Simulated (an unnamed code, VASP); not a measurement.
## One calculation of AlNi, two programs

INCAR

```
SYSTEM = AlNi
  ALGO = Normal
  EDIFF = 1E-6
  ENCUT = 600
  GGA_COMPAT = .False.
  ISIF = 2
  ISMEAR = 0
  LASPH = .True.
  LCHARG = .False.
  LREAL = .False.
  LWAVE = .False.
  NBANDS = 14
  NELM = 120
  PREC = Accurate
  SIGMA = 0.1
```

KPOINTS

```
k-points
0
Gamma
  14 14 14
  0 0 0
```

The input POSCAR:

```
AlNi
1.0
    2.9149029274      0.0000000000      0.0000000000
    0.0000000000      2.9149029274      0.0000000000
    0.0000000000      0.0000000000      2.9149029274
Al Ni
1 1
Direct
    0.5000000000      0.5000000000      0.5000000000
    0.0000000000      0.0000000000      0.0000000000
```

Input for the unnamed code:

```yaml
crystal:
  lattice:
    - [2.9149029274, 0.0, 0.0]
    - [0.0, 2.9149029274, 0.0]
    - [0.0, 0.0, 2.9149029274]
  atoms:
    - { symbol: Al, position: [0.5, 0.5, 0.5] }
    - { symbol: Ni, position: [0.0, 0.0, 0.0] }
basis:
  ecutwfc: 420
kpoints:
  mp_grid: { grid: [14, 14, 14] }
hamiltonian:
  xc: lda
  pseudopotentials: { kind: paw, paw: { folder: soft_1 } }
scf:
  occupations: { method: gaussian, width: 0.1 }
output:
  forces: true
  stress: true
  eigenvalues: true
```

Alike in both runs: task single point; functional LDA; k mesh 14 × 14 × 14; occupations gaussian, width 0.1 eV; no spin polarisation.

|  | VASP | unnamed code |
| --- | --- | --- |
| version | VASP 6.6.1 | unnamed code |
| potentials or method | VASP PAW LDA potentials, release 64 (Al, Ni) | scalar-relativistic, plane waves, PAW |
| plane-wave cutoff (eV) | 600 | 420 |
| valence electrons in the cell | 13 | 21 |

```csv
,VASP,unnamed code,unnamed code less VASP
gap on the k mesh at the Fermi level (eV),none,none,-
pressure (GPa),-12.9,-13.3,-0.37
```

The unnamed code warns that its potentials were made for another functional, while VASP's fit it. LDA's correlation is that of Perdew and Zunger in VASP and of Perdew and Wang (1992) in the unnamed code. A gap of «none» marks a metal or a gap that the smearing closes. VASP's potentials hold 13 valence electrons a cell and the unnamed code's 21, so a difference there can come from the potentials and not from the codes.

Run times:

|  | unnamed code | VASP |
| --- | --- | --- |
| wall time | 1.5 s | not given |
| run on | 4 threads | 1 core |
| processor | Intel Xeon Platinum 8259CL (Skylake/Cascade Lake) | Intel Xeon 8259CL |
| launch command | `dft run input.yaml --threads 4 --pin off --max-ram 10240MiB --backend cpu --events-out ev --progress --plain --runs-dir out` | `mpirun -np 1 vasp_std > vasp.out` |

Each time is that of a single run on a shared host, so it is rough. A run may also have computed things that aren't shown. The unnamed code was a development build.
